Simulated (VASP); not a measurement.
# WS2 in VASP: further runs, part 2 of 2

VASP 6.6.1. Earlier steps stand in the parts before.

## 4. Single point, r2SCAN (uniaxial x strain +2.0%)

Contents of POSCAR:

```
WS2
1.0
    3.2439172508      0.0000000000      0.0000000000
   -1.6219586254      2.7542301441      0.0000000000
    0.0000000000      0.0000000000     30.8325707176
W S
1 2
Direct
    0.3326249740      0.6652499481      0.2918991116
    0.6670208463      0.3340416926      0.3421274711
    0.6670208463      0.3340416926      0.2416707521
```

Contents of INCAR.step1:

```
ALGO = Normal
DIPOL = 0.5 0.5 0.292
EDIFF = 1E-4
ENCUT = 520
GGA = PE
IDIPOL = 3
ISMEAR = 0
LASPH = True
LCHARG = False
LDIPOL = True
LREAL = False
LWAVE = True
NBANDS = 20
NELM = 60
PREC = Accurate
SIGMA = 0.01
```

Contents of INCAR.step2:

```
ALGO = Normal
DIPOL = 0.5 0.5 0.292
EDIFF = 1E-7
ENCUT = 520
IDIPOL = 3
ISIF = 2
ISMEAR = 0
ISTART = 1
LASPH = True
LCHARG = False
LDIPOL = True
LMIXTAU = True
LREAL = False
LWAVE = False
METAGGA = R2SCAN
NBANDS = 20
NELM = 60
PREC = Accurate
SIGMA = 0.01
```

Contents of KPOINTS:

```
k-points
0
Gamma
  12 12 1
```

Launch:

```console
$ cat potpaw_PBE.64/W_sv/POTCAR potpaw_PBE.64/S/POTCAR > POTCAR
$ cp INCAR.step1 INCAR
$ mpirun -np 1 vasp_std > vasp.out
$ cp INCAR.step2 INCAR
$ mpirun -np 1 vasp_std > vasp.out
```

Run time: 14 min. Hardware: 1 thread of Intel Xeon 6975P-C (Granite Rapids), shared host; peak memory 0.54 GiB.

Results (log left out):

```
Free energy            : -70.0256 eV
Largest force          : 0.021 eV/Å
Band gap on the k mesh : 1.65 eV (least direct gap 1.79 eV)
```

Forces in eV/Å, atoms in the order of the input:
```
W    0.000  0.000  0.000
S    0.000  0.000  0.021
S    0.000  0.000 -0.021
```

Levels at points of the mesh, in eV from the valence-band top:
| k point | band 11 | band 12 | band 13 | band 14 | band 15 | band 16 |
| --- | --- | --- | --- | --- | --- | --- |
| (0.00, 0.00, 0.00) | -2.04 | -1.90 | 0.00 | 2.83 | 2.95 | 2.98 |
| (0.50, 0.00, 0.00) | -2.31 | -1.57 | -1.10 | 2.71 | 3.24 | 4.30 |
| (0.00, 0.50, 0.00) | -2.24 | -1.76 | -1.00 | 2.78 | 3.26 | 4.23 |

Caveat: the cell differs from its parent crystal (uniaxial x strain +2.0%); the PAW data sets were made with another functional, which shifts forces and pressure a little; spin-orbit coupling is left out, which moves the levels of the heavy elements.

## 5. Single point, r2SCAN (uniaxial x strain -4.0%)

Contents of POSCAR:

```
WS2
1.0
    3.0530985890      0.0000000000      0.0000000000
   -1.5265492945      2.7542301441      0.0000000000
    0.0000000000      0.0000000000     30.8325707176
W S
1 2
Direct
    0.3347358285      0.6694716571      0.2918991116
    0.6659654191      0.3319308381      0.3431867634
    0.6659654191      0.3319308381      0.2406114598
```

Contents of INCAR.step1:

```
SYSTEM = WS2
  PREC = Accurate
  ENCUT = 520
  ISMEAR = 0
  SIGMA = 0.01
  LREAL = .FALSE.
  LASPH = .TRUE.
  NELM = 100
  LDIPOL = .TRUE.
  IDIPOL = 3
  DIPOL = 0.5 0.5 0.292
  NBANDS = 20
  GGA = PE
  ALGO = Normal
  EDIFF = 1E-4
  LWAVE = .TRUE.
  LCHARG = .FALSE.
```

Contents of INCAR.step2:

```
SYSTEM = WS2
  PREC = Accurate
  ENCUT = 520
  EDIFF = 1E-7
  ISMEAR = 0
  SIGMA = 0.01
  LREAL = .FALSE.
  LASPH = .TRUE.
  NELM = 100
  ALGO = Normal
  ISIF = 2
  LWAVE = .FALSE.
  LCHARG = .FALSE.
  LDIPOL = .TRUE.
  IDIPOL = 3
  DIPOL = 0.5 0.5 0.292
  METAGGA = R2SCAN
  LMIXTAU = .TRUE.
  NBANDS = 20
  ISTART = 1
```

Contents of KPOINTS:

```
regular mesh
0
G
  12 12 1
  0 0 0
```

Launch:

```console
$ cat potpaw_PBE.64/W_sv/POTCAR potpaw_PBE.64/S/POTCAR > POTCAR
$ cp INCAR.step1 INCAR
$ mpirun -np 1 vasp_std > vasp.out
$ cp INCAR.step2 INCAR
$ mpirun -np 1 vasp_std > vasp.out
```

Run time: 19 min. Hardware: 1 thread of AMD EPYC 9R45 (Zen 5), shared host; peak memory 0.49 GiB.

The run converged. Its results:

```yaml
Free_energy: -69.9595 eV
Largest_force: 0.026 eV/Å
Band_gap_on_the_k_mesh: 2.08 eV (least direct gap 2.23 eV)
```

Forces on the atoms (eV/Å):
```
W    0.000  0.004  0.000
S    0.000 -0.002  0.026
S    0.000 -0.002 -0.026
```

Levels at points of the mesh, in eV from the valence-band top:
```
           k point  band 11  band 12  band 13  band 14  band 15  band 16
(0.00, 0.00, 0.00)    -1.76    -1.41    -0.28     3.08     3.10     3.39
(0.50, 0.00, 0.00)    -2.41    -1.40    -0.98     3.23     3.74     4.37
(0.00, 0.50, 0.00)    -2.59    -1.23    -0.92     3.27     3.65     4.57
```

Caveat: the cell differs from its parent crystal (uniaxial x strain -4.0%); the PAW data sets were made with another functional, which shifts forces and pressure a little; spin-orbit coupling is left out, which moves the levels of the heavy elements.

## 6. Single point, r2SCAN (uniaxial x strain -3.0%)

Contents of POSCAR:

```
WS2
1.0
    3.0849016993      0.0000000000      0.0000000000
   -1.5424508496      2.7542301441      0.0000000000
    0.0000000000      0.0000000000     30.8325707176
W S
1 2
Direct
    0.3343900997      0.6687801993      0.2918991116
    0.6661382835      0.3322765670      0.3430066921
    0.6661382835      0.3322765670      0.2407915311
```

Contents of INCAR.step1:

```
PREC = Accurate ; ENCUT = 520
ISMEAR = 0 ; SIGMA = 0.01
LREAL = False ; LASPH = True
NELM = 80 ; LDIPOL = True
IDIPOL = 3 ; DIPOL = 0.5 0.5 0.292
NBANDS = 20 ; GGA = PE
ALGO = Normal ; EDIFF = 1E-4
LWAVE = True ; LCHARG = False
```

Contents of INCAR.step2:

```
PREC = Accurate ; ENCUT = 520
EDIFF = 1E-6 ; ISMEAR = 0
SIGMA = 0.01 ; LREAL = False
LASPH = True ; NELM = 80
ALGO = Normal ; ISIF = 2
LWAVE = False ; LCHARG = False
LDIPOL = True ; IDIPOL = 3
DIPOL = 0.5 0.5 0.292 ; METAGGA = R2SCAN
LMIXTAU = True ; NBANDS = 20
ISTART = 1
```

Contents of KPOINTS:

```
regular mesh
0
Gamma
  12 12 1
```

Potentials or basis: VASP PAW PBE potentials, release 64 (W_sv, S).

Launch:

```console
$ cat potpaw_PBE.64/W_sv/POTCAR potpaw_PBE.64/S/POTCAR > POTCAR
$ cp INCAR.step1 INCAR
$ mpirun -np 1 vasp_std > vasp.out
$ cp INCAR.step2 INCAR
$ mpirun -np 1 vasp_std > vasp.out
```

OUTCAR:

```text
PREC = Accurate
   ENCUT = 520
   EDIFF = 1E-6
   ISMEAR = 0
   LREAL = False
   LASPH = True
   NELM = 80
   ISIF = 2
   METAGGA = R2SCAN
   ISTART = 1

 ion  position               nearest neighbor table
   1  0.334  0.669  0.292-   2 2.39   3 2.39   2 2.39   3 2.39   2 2.41   3 2.41
   2  0.666  0.332  0.343-   1 2.39   1 2.39   1 2.41
   3  0.666  0.332  0.241-   1 2.39   1 2.39   1 2.41

  LATTYP: Found a base centered orthorhombic cell.
 ALAT       =     3.0849016993
 B/A-ratio  =     1.7856193892
 C/A-ratio  =     9.9946687846

[... 754 lines left out ...]
  Direction    XX          YY          ZZ          XY          YZ          ZX
  --------------------------------------------------------------------------------------
  -------------------------------------------------------------------------------------
  Total        2.9111534      0.6682588      0.0489383      0.0000000      0.0000000      0.0000000
  in kB       17.8042784      4.0869939      0.2993011      0.0000000      0.0000000      0.0000000
  external PRESSURE =       7.3968578 kB  Pullay stress =       0.0000000 kB

 VOLUME and BASIS-vectors are now :
 -----------------------------------------------------------------------------
  energy-cutoff  :      520.00
  volume of cell :      261.97
      direct lattice vectors                 reciprocal lattice vectors
     3.084901699  0.000000000  0.000000000     0.324159438  0.181538932  0.000000000
    -1.542450850  2.754230144  0.000000000     0.000000000  0.363077865  0.000000000
     0.000000000  0.000000000 30.832570718     0.000000000  0.000000000  0.032433235

 POSITION                                       TOTAL-FORCE (eV/Angst)
 -----------------------------------------------------------------------------------
      0.00000      1.84197      9.00000         0.000000      0.002290      0.000000
      1.54245      0.91517     10.57578        -0.000000     -0.001145      0.024244
      1.54245      0.91517      7.42422        -0.000000     -0.001145     -0.024244
 -----------------------------------------------------------------------------------
    total drift:                               -0.000000      0.000153      0.000044

  FREE ENERGIE OF THE ION-ELECTRON SYSTEM (eV)
  ---------------------------------------------------
  free  energy   TOTEN  =       -69.9949953881 eV

  energy  without entropy=      -69.9949953881  energy(sigma->0) =      -69.99499539

 vacuum level on the upper side and lower side of the slab         2.552         2.552
```

Run time: 21 min. Hardware: 1 thread of AMD EPYC 9R45 (Zen 5), shared host; peak memory 0.5 GiB.

Results:

| Quantity | Value |
| --- | --- |
| Free energy | -69.9950 eV |
| Largest force | 0.024 eV/Å |
| Band gap on the k mesh | 2.12 eV (least direct gap 2.15 eV) |

Forces in eV/Å, atoms in the order of the input:
```
W    0.000  0.002  0.000
S    0.000 -0.001  0.024
S    0.000 -0.001 -0.024
```

Levels at points of the mesh, in eV from the valence-band top:
| k point | band 9 | band 10 | band 11 | band 12 | band 13 | band 14 | band 15 | band 16 | band 17 | band 18 |
| --- | --- | --- | --- | --- | --- | --- | --- | --- | --- | --- |
| (0.00, 0.00, 0.00) | -2.75 | -2.43 | -1.76 | -1.51 | -0.20 | 3.10 | 3.13 | 3.31 | 3.48 | 5.67 |
| (0.50, 0.00, 0.00) | -4.72 | -3.72 | -2.37 | -1.40 | -0.98 | 3.19 | 3.68 | 4.39 | 5.03 | 5.77 |
| (0.00, 0.50, 0.00) | -4.77 | -3.34 | -2.50 | -1.16 | -1.06 | 3.21 | 3.61 | 4.54 | 5.18 | 5.57 |

Caveat: the cell differs from its parent crystal (uniaxial x strain -3.0%); the PAW data sets were made with another functional, which shifts forces and pressure a little; spin-orbit coupling is left out, which moves the levels of the heavy elements.

## 7. Overview

```tsv
cell	gap on the mesh (eV)	largest force (eV/Å)
a = 3.149, b = 3.172, c = 30.833 Å, angles 90.0, 90.0, 119.8°, 3 atoms, uniaxial x strain -1.0%	2.00	0.02
a = 3.212, b = 3.188, c = 30.833 Å, angles 90.0, 90.0, 120.2°, 3 atoms, uniaxial x strain +1.0%	1.78	0.02
a = 3.244, b = 3.196, c = 30.833 Å, angles 90.0, 90.0, 120.5°, 3 atoms, uniaxial x strain +2.0%	1.65	0.02
a = 3.053, b = 3.149, c = 30.833 Å, angles 90.0, 90.0, 119.0°, 3 atoms, uniaxial x strain -4.0%	2.08	0.03
a = 3.085, b = 3.157, c = 30.833 Å, angles 90.0, 90.0, 119.3°, 3 atoms, uniaxial x strain -3.0%	2.12	0.02
```

Alike in all rows: task single point; level r2SCAN; potentials or basis VASP PAW PBE potentials, release 64 (W_sv, S); no spin polarisation; k mesh 12 × 12 × 1; cutoff (eV) 520; smearing gaussian 0.01 eV.

Caveats: the PAW data sets were made with another functional, which shifts forces and pressure a little; spin-orbit coupling is left out, which moves the levels of the heavy elements.

Absolute energies hang on the potentials; compare differences alone.
